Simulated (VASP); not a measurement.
# MgO (Fm-3m) in VASP: a series of runs

MgO is run at these levels: PBEsol; tasks: single point.

Program: VASP 6.6.1. These are calculated values, not measurements. Logs are shortened: lines on timing, memory, paths and dates and some standing lists are left out, and cuts for length are marked.

### Step 1. The cell of the first run

Symmetry: Fm-3m, No. 225, cubic system. Conventional cell: a = 4.113 Å, b = 4.113 Å, c = 4.113 Å, α = 90.00°, β = 90.00°, γ = 90.00°. Within 2.7 Å of Mg (site symmetry m-3m) lie 6 O at 2.06 Å. Within 2.7 Å of O (site symmetry m-3m) lie 6 Mg at 2.06 Å.

### Step 2. Single point, PBEsol

The input, INCAR:

```
SYSTEM = MgO
PREC = Accurate ; ENCUT = 600
EDIFF = 1E-6 ; ISMEAR = 0
SIGMA = 0.1 ; LREAL = .FALSE.
LASPH = .TRUE. ; NELM = 120
ALGO = Normal ; ISIF = 2
LWAVE = .FALSE. ; LCHARG = .FALSE.
GGA = PS ; NBANDS = 11
GGA_COMPAT = .FALSE.
```

The input, KPOINTS:

```
Automatic mesh
0
G
  8 8 8
  0 0 0
```

The input, POSCAR:

```
MgO
1.0
    0.0000000000      2.0566416599      2.0566416599
    2.0566416599      0.0000000000      2.0566416599
    2.0566416599      2.0566416599      0.0000000000
Mg O
1 1
Direct
    0.0000000000      0.0000000000      0.0000000000
    0.5000000000      0.5000000000      0.5000000000
```

Potentials or basis: VASP PAW PBE potentials, release 64 (Mg, O).

Command:

```sh
$ cat potpaw_PBE.64/Mg/POTCAR potpaw_PBE.64/O/POTCAR > POTCAR
$ mpirun -np 1 vasp_std > vasp.out
```

OUTCAR:

```text
SYSTEM = MgO
   PREC = Accurate
   ENCUT = 600
   EDIFF = 1E-6
   ISMEAR = 0
   LREAL = .FALSE.
   LASPH = .TRUE.
   NELM = 120
   ISIF = 2
   GGA = PS

 ion  position               nearest neighbor table
   1  0.000  0.000  0.000-   2 2.06   2 2.06   2 2.06   2 2.06   2 2.06   2 2.06
   2  0.500  0.500  0.500-   1 2.06   1 2.06   1 2.06   1 2.06   1 2.06   1 2.06

  LATTYP: Found a face centered cubic cell.
 ALAT       =     4.1132833198

  Lattice vectors:

 A1 = (   0.0000000000,   2.0566416599,   2.0566416599)
 A2 = (   2.0566416599,   0.0000000000,   2.0566416599)
 A3 = (   2.0566416599,   2.0566416599,   0.0000000000)

Analysis of symmetry for initial positions (statically):
=====================================================================
 Subroutine PRICEL returns:
 Original cell was already a primitive cell.

 Routine SETGRP: Setting up the symmetry group for a
 face centered cubic supercell.

 Subroutine GETGRP returns: Found 48 space group operations
 (whereof 48 operations were pure point group operations)
 out of a pool of 48 trial point group operations.

The static configuration has the point symmetry O_h .

Analysis of symmetry for dynamics (positions and initial velocities):
=====================================================================
 Subroutine PRICEL returns:
 Original cell was already a primitive cell.

 Routine SETGRP: Setting up the symmetry group for a
 face centered cubic supercell.

 Subroutine GETGRP returns: Found 48 space group operations
 (whereof 48 operations were pure point group operations)
 out of a pool of 48 trial point group operations.

The dynamic configuration has the point symmetry O_h .

 Subroutine INISYM returns: Found 48 space group operations
 (whereof 48 operations are pure point group operations),
 and found     1 'primitive' translations

----------------------------------------------------------------------------------------

                                     Primitive cell

  volume of cell :      17.3983

  direct lattice vectors                    reciprocal lattice vectors
     0.000000000  2.056641660  2.056641660    -0.243114787  0.243114787  0.243114787
     2.056641660  0.000000000  2.056641660     0.243114787 -0.243114787  0.243114787
     2.056641660  2.056641660  0.000000000     0.243114787  0.243114787 -0.243114787

  length of vectors
     2.908530528  2.908530528  2.908530528     0.421087164  0.421087164  0.421087164

  position of ions in fractional coordinates (direct lattice)
     0.000000000  0.000000000  0.000000000
     0.500000000  0.500000000  0.500000000

  ion indices of the primitive-cell ions
   primitive index   ion index
                 1           1
                 2           2

----------------------------------------------------------------------------------------

 KPOINTS: Automatic mesh

Automatic generation of k-mesh.
 Grid dimensions read from file:
 generate k-points for:    8    8    8

 Generating k-lattice:

  Cartesian coordinates                     Fractional coordinates (reciprocal lattice)
    -0.030389348  0.030389348  0.030389348     0.125000000  0.000000000  0.000000000
     0.030389348 -0.030389348  0.030389348     0.000000000  0.125000000  0.000000000
     0.030389348  0.030389348 -0.030389348     0.000000000  0.000000000  0.125000000

  Length of vectors
     0.052635895  0.052635895  0.052635895

  Shift w.r.t. Gamma in fractional coordinates (k-lattice)
     0.000000000  0.000000000  0.000000000

 Subroutine IBZKPT returns following result:
 ===========================================

 Found     29 irreducible k-points:

 Following reciprocal coordinates:
            Coordinates               Weight
  0.000000  0.000000  0.000000      1.000000
  0.125000  0.000000  0.000000      8.000000
  0.250000  0.000000  0.000000      8.000000
  0.375000  0.000000  0.000000      8.000000
  0.500000  0.000000  0.000000      4.000000
  0.125000  0.125000  0.000000      6.000000
[... 16 lines left out ...]
  0.500000  0.250000  0.125000     48.000000
 -0.375000  0.250000  0.125000     24.000000
 [... further k-points ...]
   k-points           NKPTS =     29   k-points in BZ     NKDIM =     29   number of bands    NBANDS=     11
   number of dos      NEDOS =    301   number of ions     NIONS =      2
   total plane-waves  NPLWV =  13824
   dimension x,y,z NGX =    24 NGY =   24 NGZ =   24
   dimension x,y,z NGXF=    48 NGYF=   48 NGZF=   48
   ions per type =               1   1
   NGX,Y,Z   is equivalent  to a cutoff of  13.72, 13.72, 13.72 a.u.
   NGXF,Y,Z  is equivalent  to a cutoff of  27.44, 27.44, 27.44 a.u.
 SYSTEM =  MgO
   PREC   = accura    normal or accurate (medium, high low for compatibility)
   ISTART =      0    job   : 0-new  1-cont  2-samecut
   ICHARG =      2    charge: 1-file 2-atom 10-const
   ISPIN  =      1    spin polarized calculation?
   LNONCOLLINEAR =      F non collinear calculations
   LSORBIT =      F    spin-orbit coupling
   LASPH  =      T    aspherical Exc in radial PAW
   ENCUT  =  600.0 eV  44.10 Ry    6.64 a.u.   5.81  5.81  5.81*2*pi/ulx,y,z
   NELM   =    120;   NELMIN=  2; NELMDL= -5     # of ELM steps
   EDIFF  = 0.1E-05   stopping-criterion for ELM
   LREAL  =      F    real-space projection
   EDIFFG = 0.1E-04   stopping-criterion for IOM
   NSW    =      0    number of steps for IOM
   IBRION =     -1    ionic relax: 0-MD 1-quasi-New 2-CG
   NFREE  =      0    steps in history (QN), initial steepest desc. (CG)
   ISIF   =      2    stress and relaxation
   ISYM   =      2    0-nonsym 1-usesym 2-fastsym
   POTIM  = 0.5000    time-step for ionic-motion
   TEBEG  =    0.0;   TEEND  =   0.0 temperature during run
   PSTRESS=    0.0 pullay stress
   NELECT =       8.0000    total number of electrons
   NUPDOWN=      -1.0000    fix difference up-down
   EMIN   =  10.00;   EMAX   =-10.00  energy-range for DOS
   EFERMI =   0.00;   METHOD = LEGACY
   ISMEAR =     0;   SIGMA  =   0.10  broadening in eV -4-tet -1-fermi 0-gaus
   EFERMI_NEDOS =   21; number of points for ismear=-14 and -15
   IALGO  =     38    algorithm
   IMIX   =      4    mixing-type and parameters
     AMIX     =   0.40;   BMIX     =  1.00
     AMIX_MAG =   1.60;   BMIX_MAG =  1.00
  volume/ion in A,a.u.               =       8.70        58.70
  Fermi-wavevector in a.u.,A,eV,Ry     =   1.263580  2.387821 21.723542  1.596635
  Thomas-Fermi vector in A             =   2.396930
   LORBIT       =      0    0 simple, 1 ext, 2 COOP (PROOUT), +10 PAW based schemes
   GGA     = PS    functional components
   LHFCALC =     F    Hartree Fock is set to
   AEXX    =    0.0000 exact exchange contribution
   IVDW    =     0    specifies the selected vdW correction
   LEPSILON=     F    determine dielectric tensor
   LRPA    =     F    only Hartree local field effects (RPA)
 non-spin polarized calculation
 Gauss-broadening in eV      SIGMA  =   0.10
  energy-cutoff  :      600.00
  volume of cell :       17.40
 maximum number of plane-waves:       604
   NGX = 11   NGY = 11   NGZ = 11

 number of electron       7.9999997 magnetization

 Free energy of the ion-electron system (eV)
  ---------------------------------------------------
  ext. energy  EPLUGINS =         0.00000000
  ---------------------------------------------------
  free energy    TOTEN  =       -12.46645972 eV

  energy without entropy =      -12.46645972  energy(sigma->0) =      -12.46645972

 E-fermi :   4.0480     XC(G=0): -11.6592

 val. band max:        3.6213614337   @ k =   0.0000   0.0000   0.0000
 cond. band min:       8.9763989917   @ k =   0.0000   0.0000   0.0000
 fundamental gap:      5.3550375579
 Fermi energy:         4.0480275677

 k-point     1 :       0.0000    0.0000    0.0000
  band No.  band energies     occupation
      1     -13.9695      2.00000
      2       3.6214      2.00000
      3       3.6214      2.00000
      4       3.6214      2.00000
      5       8.9764      0.00000
      6      19.6479      0.00000
      7      19.6479      0.00000
      8      19.6479      0.00000
      9      23.6821      0.00000
     10      25.6520      0.00000
     11      25.6520      0.00000

 k-point     2 :       0.1250    0.0000    0.0000
  band No.  band energies     occupation
      1     -13.7820      2.00000
      2       2.6243      2.00000
      3       3.5025      2.00000
      4       3.5025      2.00000
      5       9.8859      0.00000
      6      17.9324      0.00000
      7      20.0526      0.00000
      8      20.0526      0.00000
      9      24.8026      0.00000
     10      24.8026      0.00000
     11      26.1088      0.00000

 k-point     3 :       0.2500    0.0000    0.0000
  band No.  band energies     occupation
      1     -13.2901      2.00000
      2       0.7861      2.00000
      3       3.2297      2.00000
      4       3.2297      2.00000
      5      11.2767      0.00000
      6      16.4886      0.00000
      7      20.7044      0.00000
      8      20.7044      0.00000
      9      24.4083      0.00000
     10      24.4083      0.00000
     11      26.6774      0.00000

 k-point     4 :       0.3750    0.0000    0.0000
  band No.  band energies     occupation
      1     -12.7260      2.00000
      2      -0.7691      2.00000
      3       2.9740      2.00000
      4       2.9740      2.00000
      5      11.8078      0.00000
      6      16.5743      0.00000
      7      20.6727      0.00000
      8      20.6727      0.00000
      9      25.7412      0.00000
     10      25.7412      0.00000
     11      25.8419      0.00000
[... 239 lines left out ...]
 k-point    22 :       0.3750    0.2500    0.1250
  band No.  band energies     occupation
      1     -12.9369      2.00000
      2       0.3907      2.00000
      3       2.3477      2.00000
      4       2.9282      2.00000
      5      12.7565      0.00000
      6      15.2159      0.00000
      7      19.3931      0.00000
      8      21.8778      0.00000
      9      22.2428      0.00000
     10      26.7654      0.00000
     11      30.5448      0.00000

 k-point    23 :       0.5000    0.2500    0.1250
  band No.  band energies     occupation
      1     -12.4916      2.00000
      2      -0.3879      2.00000
      3       1.7141      2.00000
      4       2.6491      2.00000
      5      13.5950      0.00000
      6      15.6347      0.00000
      7      18.2391      0.00000
      8      21.5185      0.00000
      9      23.9411      0.00000
     10      26.8156      0.00000
     11      30.7083      0.00000

 k-point    24 :      -0.3750    0.2500    0.1250
  band No.  band energies     occupation
      1     -12.2912      2.00000
      2      -0.7265      2.00000
      3       1.4874      2.00000
      4       2.5193      2.00000
      5      13.6595      0.00000
      6      16.3571      0.00000
      7      17.8031      0.00000
      8      21.2781      0.00000
      9      24.8488      0.00000
     10      26.5117      0.00000
     11      30.8077      0.00000

 [... further k-points ...]

------------------------ aborting loop because EDIFF is reached ----------------------------------------

  FORCE on cell =-STRESS in cart. coord.  units (eV):
  Direction    XX          YY          ZZ          XY          YZ          ZX
  --------------------------------------------------------------------------------------
  -------------------------------------------------------------------------------------
  Total        1.3773263      1.3773263      1.3773263      0.0000000      0.0000000     -0.0000000
  in kB      126.8357045    126.8357045    126.8357045      0.0000000      0.0000000     -0.0000000
  external PRESSURE =     126.8357045 kB  Pullay stress =       0.0000000 kB

 VOLUME and BASIS-vectors are now :
 -----------------------------------------------------------------------------
  energy-cutoff  :      600.00
  volume of cell :       17.40
      direct lattice vectors                 reciprocal lattice vectors
     0.000000000  2.056641660  2.056641660    -0.243114787  0.243114787  0.243114787
     2.056641660  0.000000000  2.056641660     0.243114787 -0.243114787  0.243114787
     2.056641660  2.056641660  0.000000000     0.243114787  0.243114787 -0.243114787

 POSITION                                       TOTAL-FORCE (eV/Angst)
 -----------------------------------------------------------------------------------
      0.00000      0.00000      0.00000        -0.000000     -0.000000      0.000000
      2.05664      2.05664      2.05664         0.000000      0.000000      0.000000
 -----------------------------------------------------------------------------------
    total drift:                               -0.000000     -0.000000      0.000000

  FREE ENERGIE OF THE ION-ELECTRON SYSTEM (eV)
  ---------------------------------------------------
  free  energy   TOTEN  =       -12.4664597188 eV

  energy  without entropy=      -12.4664597188  energy(sigma->0) =      -12.46645972
```

It took 9.4 s on 1 thread of Intel Xeon 8259CL, shared host; peak memory 0.14 GiB.

Results:

| Property | Result |
| --- | --- |
| Free energy | -12.4665 eV |
| Pressure | 12.7 GPa |
| Band gap on the k mesh | 5.36 eV |

Caveat: the cell stands under pressure; the PAW data sets were made with another functional, which shifts forces and pressure a little.

### Step 3. Single point, PBEsol

The input, INCAR:

```
PREC = Accurate ; ENCUT = 600
EDIFF = 1E-6 ; ISMEAR = 0
SIGMA = 0.1 ; LREAL = False
LASPH = True ; NELM = 120
ALGO = Normal ; ISIF = 2
LWAVE = False ; LCHARG = False
GGA = PS ; NBANDS = 11
GGA_COMPAT = False
```

The input, KPOINTS:

```
regular mesh
0
Gamma
  8 8 8
```

POSCAR is that of step 2.

Potentials or basis: VASP PAW PBE potentials, release 64 (Mg, O).

Command:

```sh
$ cat potpaw_PBE.64/Mg/POTCAR potpaw_PBE.64/O/POTCAR > POTCAR
$ mpirun -np 1 vasp_std > vasp.out
```

Wall time 10 s (1 thread of Intel Xeon 8259CL, shared host); peak memory 0.14 GiB.

The run converged. Its results:

* Free energy: -12.4665 eV
* Pressure: 12.7 GPa
* Band gap on the k mesh: 5.36 eV

Levels at points of the mesh, in eV from the valence-band top:
```tsv
k point	band 1	band 2	band 3	band 4	band 5	band 6	band 7	band 8	band 9
(0.00, 0.00, 0.00)	-17.59	0.00	0.00	0.00	5.36	16.03	16.03	16.03	20.06
(0.50, 0.00, 0.00)	-16.08	-5.01	-0.75	-0.75	8.20	13.32	16.92	16.92	21.86
(0.50, 0.50, 0.00)	-15.80	-4.45	-1.47	-1.47	8.99	10.67	13.74	19.95	19.95
```

Caveat: the cell stands under pressure; the PAW data sets were made with another functional, which shifts forces and pressure a little.
